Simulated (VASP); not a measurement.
Write the native input for VASP 6.6.1 that does the following.

* Task: relaxation of the atoms
* Functional: PBE
* Potentials or basis: VASP PAW PBE potentials, release 64 (B, Ti_sv)
* Cutoff: 450 eV
* k mesh: 12 × 12 × 1
* Occupations: gaussian, width 0.1 eV
* Spin: no spin polarisation
* Dipole correction: yes
* Atoms held fixed (from 0): [0, 1, 2, 3, 8, 9]
* Further INCAR settings: ALGO = Normal; EDIFF = 1e-07; NELMDL = -8; IBRION = 2; EDIFFG = -0.04; NSW = 60

The structure of TiB2 lies in POSCAR:

```
TiB2
1.0
    3.0291982000      0.0000000000      0.0000000000
   -1.5145991000      2.6233626000      0.0000000000
    0.0000000000      0.0000000000     31.2993997502
B Ti
8 4
Selective dynamics
Direct
    0.3333333300      0.6666666700      0.3194949449  F F F
    0.6666666700      0.3333333300      0.3194949449  F F F
    0.3333333300      0.6666666700      0.4226406867  F F F
    0.6666666700      0.3333333300      0.4226406867  F F F
    0.3333333300      0.6666666700      0.5257864378  T T T
    0.6666666700      0.3333333300      0.5257864378  T T T
    0.3333333300      0.6666666700      0.6289321889  T T T
    0.6666666700      0.3333333300      0.6289321889  T T T
    0.0000000000      0.0000000000      0.3710678111  F F F
    0.0000000000      0.0000000000      0.4742135622  F F F
    0.0000000000      0.0000000000      0.5773593133  T T T
    0.0000000000      0.0000000000      0.6805050551  T T T
```

The input as run:

INCAR

```
SYSTEM = TiB2
PREC = Accurate ; ENCUT = 450
EDIFF = 1E-7 ; ISMEAR = 0
SIGMA = 0.1 ; LREAL = .FALSE.
LASPH = .TRUE. ; NELM = 120
ALGO = Normal ; ISIF = 2
LWAVE = .FALSE. ; LCHARG = .FALSE.
LDIPOL = .TRUE. ; IDIPOL = 3
DIPOL = 0.5 0.5 0.491 ; GGA = PE
IBRION = 2 ; NSW = 60
EDIFFG = -0.04 ; GGA_COMPAT = .FALSE.
NELMIN = 4 ; NELMDL = -8
```

KPOINTS

```
regular mesh
0
G
  12 12 1
  0 0 0
```

Potentials or basis: VASP PAW PBE potentials, release 64 (B, Ti_sv).

Launch:

```console
$ cat potpaw_PBE.64/B/POTCAR potpaw_PBE.64/Ti_sv/POTCAR > POTCAR
$ mpirun -np 1 vasp_std > vasp.out
```

Results of the run:

```json
{"Energy gained by relaxing": "2.5 meV/atom", "Ionic steps": "4", "Band gap on the k mesh": "zero (bands 36 and 37 overlap by 0.50 eV)"}
```

Wall time 36 min on 1 thread of Oxide Virtual Turin-like Processor, on a shared host, peak memory 0.4 GiB.
